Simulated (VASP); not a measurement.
# HfB3N (P6/mmm) in VASP: single point with PBE

Aim: the single point of HfB3N with PBE.

Program: VASP 6.6.1. These are calculated values, not measurements. Logs are shortened: lines on timing, memory, paths and dates and some standing lists are left out, and cuts for length are marked.

## (1) The cell of the first run

The structure is hexagonal, space group P6/mmm (No. 191). Conventional cell: a = 4.062 Å, b = 4.062 Å, c = 8.106 Å, α = 90.00°, β = 90.00°, γ = 120.00°. Hf (site symmetry 6/mmm) has 2 N at 2.04 Å and 6 B at 2.35 Å within 2.7 Å. Within 2.7 Å of Hf (site symmetry 6/mmm) lie 2 N at 2.02 Å. B (site symmetry -6m2) has 5 B at 1.75 to 2.35 Å and 3 Hf at 2.35 Å within 2.4 Å. B (site symmetry 3m) has 4 B at 1.75 to 2.35 Å and 3 N at 2.36 Å within 2.4 Å. Within 2.7 Å of N (site symmetry 6mm) lie 2 Hf at 2.02 to 2.04 Å and 6 B at 2.36 Å.

The cell was generated, and may not be a known phase.

## (2) Single point, PBE

INCAR

```
ALGO = Normal
EDIFF = 1E-6
ENCUT = 600
GGA = PE
GGA_COMPAT = False
ISIF = 2
ISMEAR = 0
LASPH = True
LCHARG = False
LREAL = False
LWAVE = False
NBANDS = 35
NELM = 120
PREC = Accurate
SIGMA = 0.2
```

KPOINTS

```
k-points
0
Gamma
  4 4 3
```

POSCAR

```
HfB3N
1.0
    4.0623184583      0.0000000000      0.0000000000
   -2.0311592292      3.5180709832      0.0000000000
    0.0000000000      0.0000000000      8.1063851273
Hf B N
2 6 2
Direct
    0.0000000000      0.0000000000      0.5000000000
    0.0000000000      0.0000000000      0.0000000000
    0.3333333333      0.6666666667      0.5000000000
    0.6666666667      0.3333333333      0.5000000000
    0.3333333333      0.6666666667      0.7153824138
    0.6666666667      0.3333333333      0.7153824138
    0.6666666667      0.3333333333      0.2846175862
    0.3333333333      0.6666666667      0.2846175862
    0.0000000000      0.0000000000      0.7511145962
    0.0000000000      0.0000000000      0.2488854038
```

Potentials or basis: VASP PAW PBE potentials, release 64 (Hf_pv, B, N).

Launch:

```console
cat potpaw_PBE.64/Hf_pv/POTCAR potpaw_PBE.64/B/POTCAR potpaw_PBE.64/N/POTCAR > POTCAR
mpirun -np 1 vasp_std > vasp.out
```

OUTCAR:

```text
EDIFF = 1E-6
   ENCUT = 600
   GGA = PE
   ISIF = 2
   ISMEAR = 0
   LASPH = True
   LREAL = False
   NELM = 120
   PREC = Accurate

 ion  position               nearest neighbor table
   1  0.000  0.000  0.500-   9 2.04  10 2.04   3 2.35   4 2.35   4 2.35   3 2.35   4 2.35   3 2.35
                             5 2.92   6 2.92   7 2.92   8 2.92   7 2.92   6 2.92   5 2.92   8 2.92
   2  0.000  0.000  0.000-   9 2.02  10 2.02
   3  0.333  0.667  0.500-   5 1.75   8 1.75   1 2.35   1 2.35   1 2.35
   4  0.667  0.333  0.500-   6 1.75   7 1.75   1 2.35   1 2.35   1 2.35
   5  0.333  0.667  0.715-   3 1.75   1 2.92   1 2.92   1 2.92
   6  0.667  0.333  0.715-   4 1.75   1 2.92   1 2.92   1 2.92
   7  0.667  0.333  0.285-   4 1.75   1 2.92   1 2.92   1 2.92
   8  0.333  0.667  0.285-   3 1.75   1 2.92   1 2.92   1 2.92
   9  0.000  0.000  0.751-   2 2.02   1 2.04
  10  0.000  0.000  0.249-   2 2.02   1 2.04

  LATTYP: Found a hexagonal cell.
 ALAT       =     4.0623184583
 C/A-ratio  =     1.9955070511

  Lattice vectors:

 A1 = (   4.0623184583,   0.0000000000,   0.0000000000)
 A2 = (  -2.0311592292,   3.5180709832,   0.0000000000)
 A3 = (   0.0000000000,   0.0000000000,   8.1063851273)

Analysis of symmetry for initial positions (statically):
=====================================================================
 Subroutine PRICEL returns:
 Original cell was already a primitive cell.

 Routine SETGRP: Setting up the symmetry group for a
 hexagonal supercell.

 Subroutine GETGRP returns: Found 24 space group operations
 (whereof 24 operations were pure point group operations)
 out of a pool of 24 trial point group operations.

The static configuration has the point symmetry D_6h.

Analysis of symmetry for dynamics (positions and initial velocities):
=====================================================================
 Subroutine PRICEL returns:
 Original cell was already a primitive cell.

 Routine SETGRP: Setting up the symmetry group for a
 hexagonal supercell.

 Subroutine GETGRP returns: Found 24 space group operations
 (whereof 24 operations were pure point group operations)
 out of a pool of 24 trial point group operations.

The dynamic configuration has the point symmetry D_6h.

 Subroutine INISYM returns: Found 24 space group operations
 (whereof 24 operations are pure point group operations),
 and found     1 'primitive' translations

----------------------------------------------------------------------------------------

                                     Primitive cell

  volume of cell :     115.8526

  direct lattice vectors                    reciprocal lattice vectors
     4.062318458  0.000000000  0.000000000     0.246164847  0.142123340  0.000000000
    -2.031159229  3.518070983  0.000000000     0.000000000  0.284246681  0.000000000
     0.000000000  0.000000000  8.106385127     0.000000000  0.000000000  0.123359547

  length of vectors
     4.062318458  4.062318458  8.106385127     0.284246681  0.284246681  0.123359547

  position of ions in fractional coordinates (direct lattice)
     0.000000000  0.000000000  0.500000000
     0.000000000  0.000000000  0.000000000
     0.333333333  0.666666667  0.500000000
     0.666666667  0.333333333  0.500000000
     0.333333333  0.666666667  0.715382414
     0.666666667  0.333333333  0.715382414
     0.666666667  0.333333333  0.284617586
     0.333333333  0.666666667  0.284617586
     0.000000000  0.000000000  0.751114596
     0.000000000  0.000000000  0.248885404

  ion indices of the primitive-cell ions
   primitive index   ion index
                 1           1
                 2           2
                 3           3
                 4           4
                 5           5
                 6           6
                 7           7
                 8           8
                 9           9
                10          10

----------------------------------------------------------------------------------------

 KPOINTS: k-points

Automatic generation of k-mesh.
 Grid dimensions read from file:
 generate k-points for:    4    4    3

 Generating k-lattice:

  Cartesian coordinates                     Fractional coordinates (reciprocal lattice)
     0.061541212  0.035530835  0.000000000     0.250000000  0.000000000  0.000000000
     0.000000000  0.071061670  0.000000000     0.000000000  0.250000000  0.000000000
     0.000000000  0.000000000  0.041119849     0.000000000  0.000000000  0.333333333

  Length of vectors
     0.071061670  0.071061670  0.041119849

  Shift w.r.t. Gamma in fractional coordinates (k-lattice)
     0.000000000  0.000000000  0.000000000

 Subroutine IBZKPT returns following result:
 ===========================================

 Found      8 irreducible k-points:

 Following reciprocal coordinates:
            Coordinates               Weight
  0.000000  0.000000  0.000000      1.000000
  0.250000  0.000000  0.000000      6.000000
  0.500000  0.000000  0.000000      3.000000
  0.250000  0.250000  0.000000      6.000000
  0.000000  0.000000  0.333333      2.000000
  0.250000  0.000000  0.333333     12.000000
  0.500000  0.000000  0.333333      6.000000
  0.250000  0.250000  0.333333     12.000000
   k-points           NKPTS =      8   k-points in BZ     NKDIM =      8   number of bands    NBANDS=     35
   number of dos      NEDOS =    301   number of ions     NIONS =     10
   total plane-waves  NPLWV =  71680
   dimension x,y,z NGX =    32 NGY =   32 NGZ =   70
   dimension x,y,z NGXF=    64 NGYF=   64 NGZF=  140
   ions per type =               2   6   2
   NGX,Y,Z   is equivalent  to a cutoff of  13.10, 13.10, 14.36 a.u.
   NGXF,Y,Z  is equivalent  to a cutoff of  26.19, 26.19, 28.71 a.u.
 SYSTEM =  unknown system
   PREC   = accura    normal or accurate (medium, high low for compatibility)
   ISTART =      0    job   : 0-new  1-cont  2-samecut
   ICHARG =      2    charge: 1-file 2-atom 10-const
   ISPIN  =      1    spin polarized calculation?
   LNONCOLLINEAR =      F non collinear calculations
   LSORBIT =      F    spin-orbit coupling
   LASPH  =      T    aspherical Exc in radial PAW
   ENCUT  =  600.0 eV  44.10 Ry    6.64 a.u.   8.11  8.11 16.19*2*pi/ulx,y,z
   NELM   =    120;   NELMIN=  2; NELMDL= -5     # of ELM steps
   EDIFF  = 0.1E-05   stopping-criterion for ELM
   LREAL  =      F    real-space projection
   EDIFFG = 0.1E-04   stopping-criterion for IOM
   NSW    =      0    number of steps for IOM
   IBRION =     -1    ionic relax: 0-MD 1-quasi-New 2-CG
   NFREE  =      0    steps in history (QN), initial steepest desc. (CG)
   ISIF   =      2    stress and relaxation
   ISYM   =      2    0-nonsym 1-usesym 2-fastsym
   POTIM  = 0.5000    time-step for ionic-motion
   TEBEG  =    0.0;   TEEND  =   0.0 temperature during run
   PSTRESS=    0.0 pullay stress
   NELECT =      48.0000    total number of electrons
   NUPDOWN=      -1.0000    fix difference up-down
   EMIN   =  10.00;   EMAX   =-10.00  energy-range for DOS
   EFERMI =   0.00;   METHOD = LEGACY
   ISMEAR =     0;   SIGMA  =   0.20  broadening in eV -4-tet -1-fermi 0-gaus
   EFERMI_NEDOS =   21; number of points for ismear=-14 and -15
   IALGO  =     38    algorithm
   IMIX   =      4    mixing-type and parameters
     AMIX     =   0.40;   BMIX     =  1.00
     AMIX_MAG =   1.60;   BMIX_MAG =  1.00
  volume/ion in A,a.u.               =      11.59        78.18
  Fermi-wavevector in a.u.,A,eV,Ry     =   1.220450  2.306316 20.265852  1.489498
  Thomas-Fermi vector in A             =   2.355667
   LORBIT       =      0    0 simple, 1 ext, 2 COOP (PROOUT), +10 PAW based schemes
   GGA     = PE    functional components
   LHFCALC =     F    Hartree Fock is set to
   AEXX    =    0.0000 exact exchange contribution
   IVDW    =     0    specifies the selected vdW correction
   LEPSILON=     F    determine dielectric tensor
   LRPA    =     F    only Hartree local field effects (RPA)
 non-spin polarized calculation
 Gauss-broadening in eV      SIGMA  =   0.20
  energy-cutoff  :      600.00
  volume of cell :      115.85
 maximum number of plane-waves:      3879
   NGX = 17   NGY = 17   NGZ = 33

 number of electron      48.0000005 magnetization

 Free energy of the ion-electron system (eV)
  ---------------------------------------------------
  ext. energy  EPLUGINS =         0.00000000
  ---------------------------------------------------
  free energy    TOTEN  =       -64.54307497 eV

  energy without entropy =      -64.42589769  energy(sigma->0) =      -64.48448633

 E-fermi :   4.9949     XC(G=0): -11.0634

 val. band max:        4.9873887661   @ k =   0.2500   0.0000   0.3333
 cond. band min:       5.1308937093   @ k =   0.5000   0.0000   0.3333
 fundamental gap:      0.1435049431
 Fermi energy:         4.9949302612

 k-point     1 :       0.0000    0.0000    0.0000
  band No.  band energies     occupation
      1     -27.1161      2.00000
      2     -27.1161      2.00000
      3     -26.9709      2.00000
      4     -25.2257      2.00000
      5     -25.1000      2.00000
      6     -25.1000      2.00000
[... 27 lines left out ...]
     34       8.0870      0.00000
     35       8.0870      0.00000

 k-point     2 :       0.2500    0.0000    0.0000
  band No.  band energies     occupation
      1     -27.1341      2.00000
      2     -27.1208      2.00000
      3     -26.9682      2.00000
      4     -25.2189      2.00000
      5     -25.1473      2.00000
      6     -25.1135      2.00000
[... 27 lines left out ...]
     34       8.2104      0.00000
     35       8.8099      0.00000
[... 188 lines left out ...]
     34       8.5488      0.00000
     35       8.6999      0.00000

 k-point     8 :       0.2500    0.2500    0.3333
  band No.  band energies     occupation
      1     -27.1454      2.00000
      2     -27.1320      2.00000
      3     -26.9646      2.00000
      4     -25.2139      2.00000
      5     -25.1773      2.00000
      6     -25.1438      2.00000
[... 27 lines left out ...]
     34       8.8739      0.00000
     35       9.0753      0.00000

------------------------ aborting loop because EDIFF is reached ----------------------------------------

  FORCE on cell =-STRESS in cart. coord.  units (eV):
  Direction    XX          YY          ZZ          XY          YZ          ZX
  --------------------------------------------------------------------------------------
  -------------------------------------------------------------------------------------
  Total       -0.3019166     -0.3019166     -0.8290318      0.0000000     -0.0000000     -0.0000000
  in kB       -4.1753397     -4.1753397    -11.4650508      0.0000000     -0.0000000     -0.0000000
  external PRESSURE =      -6.6052434 kB  Pullay stress =       0.0000000 kB

 VOLUME and BASIS-vectors are now :
 -----------------------------------------------------------------------------
  energy-cutoff  :      600.00
  volume of cell :      115.85
      direct lattice vectors                 reciprocal lattice vectors
     4.062318458  0.000000000  0.000000000     0.246164847  0.142123340  0.000000000
    -2.031159229  3.518070983  0.000000000     0.000000000  0.284246681  0.000000000
     0.000000000  0.000000000  8.106385127     0.000000000  0.000000000  0.123359547

 POSITION                                       TOTAL-FORCE (eV/Angst)
 -----------------------------------------------------------------------------------
      0.00000      0.00000      4.05319        -0.000000      0.000000      0.000000
      0.00000      0.00000      0.00000        -0.000000      0.000000      0.000000
     -0.00000      2.34538      4.05319        -0.000000      0.000000      0.000000
      2.03116      1.17269      4.05319         0.000000     -0.000000     -0.000000
     -0.00000      2.34538      5.79917        -0.000000     -0.000000     -0.002458
      2.03116      1.17269      5.79917        -0.000000     -0.000000     -0.002458
      2.03116      1.17269      2.30722         0.000000     -0.000000      0.002458
     -0.00000      2.34538      2.30722         0.000000      0.000000      0.002458
      0.00000      0.00000      6.08882        -0.000000     -0.000000      0.036671
      0.00000      0.00000      2.01756        -0.000000      0.000000     -0.036671
 -----------------------------------------------------------------------------------
    total drift:                                0.000000     -0.000000      0.000000

  FREE ENERGIE OF THE ION-ELECTRON SYSTEM (eV)
  ---------------------------------------------------
  free  energy   TOTEN  =       -64.5430749675 eV

  energy  without entropy=      -64.4258976943  energy(sigma->0) =      -64.48448633
```

Wall time 82 s (1 thread of Intel Xeon (Emerald Rapids), shared host); peak memory 0.26 GiB.

Results:

```yaml
Free_energy: -64.5431 eV
Pressure: -0.7 GPa
Largest_force: 0.037 eV/Å
Band_gap_on_the_k_mesh: zero (bands 24 and 25 overlap by 1.14 eV)
```

Forces on the atoms (eV/Å):
```
Hf   0.000  0.000  0.000
Hf   0.000  0.000  0.000
B    0.000  0.000  0.000
B    0.000  0.000  0.000
B    0.000  0.000 -0.002
B    0.000  0.000 -0.002
B    0.000  0.000  0.002
B    0.000  0.000  0.002
N    0.000  0.000  0.037
N    0.000  0.000 -0.037
```

Levels at points of the mesh, in eV from the Fermi level:
```tsv
k point	band 21	band 22	band 23	band 24	band 25	band 26	band 27	band 28
(0.00, 0.00, 0.00)	-3.38	-1.47	-1.47	-1.09	-0.76	-0.23	-0.23	1.39
(0.50, 0.00, 0.00)	-1.76	-0.81	-0.12	0.38	0.44	0.63	0.66	2.24
```

Caveat: the k points lie up to 0.45 Å⁻¹ apart, too coarse for converged energies and pressures of a metal; spin-orbit coupling is left out, which moves the levels of the heavy elements.

The gap in the log of VASP goes by the Fermi energy; the results here count the filled bands.